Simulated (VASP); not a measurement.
Here is a VASP 6.6.1 calculation.

The input POSCAR:

```
La2O3
1.0
    6.4097197481      0.0000000000      0.0000000000
   -3.2048598741      5.5509804604      0.0000000000
    0.0000000000      0.0000000000      3.3750307645
La O
2 3
Direct
    0.3333333333      0.6666666667      0.5000000000
    0.6666666667      0.3333333333      0.5000000000
    0.4919860000      0.4919860000      0.0000000000
    0.0000000000      0.5080140000      0.0000000000
    0.5080140000      0.0000000000      0.0000000000
```

File INCAR.step1:

```
SYSTEM = La2O3
PREC = Accurate ; ENCUT = 880
ISMEAR = 0 ; SIGMA = 0.01
LREAL = .False. ; LASPH = .True.
NELM = 300 ; NBANDS = 28
GGA = PE ; ALGO = All
EDIFF = 1E-5 ; LWAVE = .True.
LCHARG = .False. ; GGA_COMPAT = .False.
LMAXMIX = 6 ; ISEARCH = 1
KPAR = 4
```

Contents of INCAR.step2:

```
SYSTEM = La2O3
PREC = Accurate ; ENCUT = 880
EDIFF = 1E-6 ; ISMEAR = 0
SIGMA = 0.01 ; LREAL = .False.
LASPH = .True. ; NELM = 300
ALGO = All ; ISIF = 2
LWAVE = .False. ; LCHARG = .False.
METAGGA = R2SCAN ; LMIXTAU = .True.
NBANDS = 28 ; ISTART = 1
GGA_COMPAT = .False. ; LMAXMIX = 6
ISEARCH = 1 ; KPAR = 4
```

File KPOINTS:

```
regular mesh
0
Gamma
  6 6 6
  0 0 0
```

Potentials or basis: VASP PAW PBE potentials, release 64 (La, O).

Launch:

```sh
$ cat potpaw_PBE.64/La/POTCAR potpaw_PBE.64/O/POTCAR > POTCAR
$ cp INCAR.step1 INCAR
$ mpirun -np 4 vasp_std > vasp.out
$ cp INCAR.step2 INCAR
$ mpirun -np 4 vasp_std > vasp.out
```

Problem. What does it give for the band gap on the k mesh?

Solution. 2.20 eV (least direct gap 2.53 eV).

Problem. Estimate the pressure.

Solution. -5.0 GPa.

Stress tensor (GPa, compression positive):
```
-3.02  0.00  0.00
 0.00 -3.02  0.00
 0.00  0.00 -8.94
```

Caveat: the stress differs along the axes, from -9 to -3 GPa; the PAW data sets were made with another functional, which shifts forces and pressure a little; spin-orbit coupling is left out, which moves the levels of the heavy elements. A k mesh can miss the band edges.

Run time: the r2SCAN single point behind this (5 atoms in its input) took 11 min (wall time) on 4 MPI ranks of AMD EPYC 9R45 (Zen 5). The host was shared, so the time is rough.
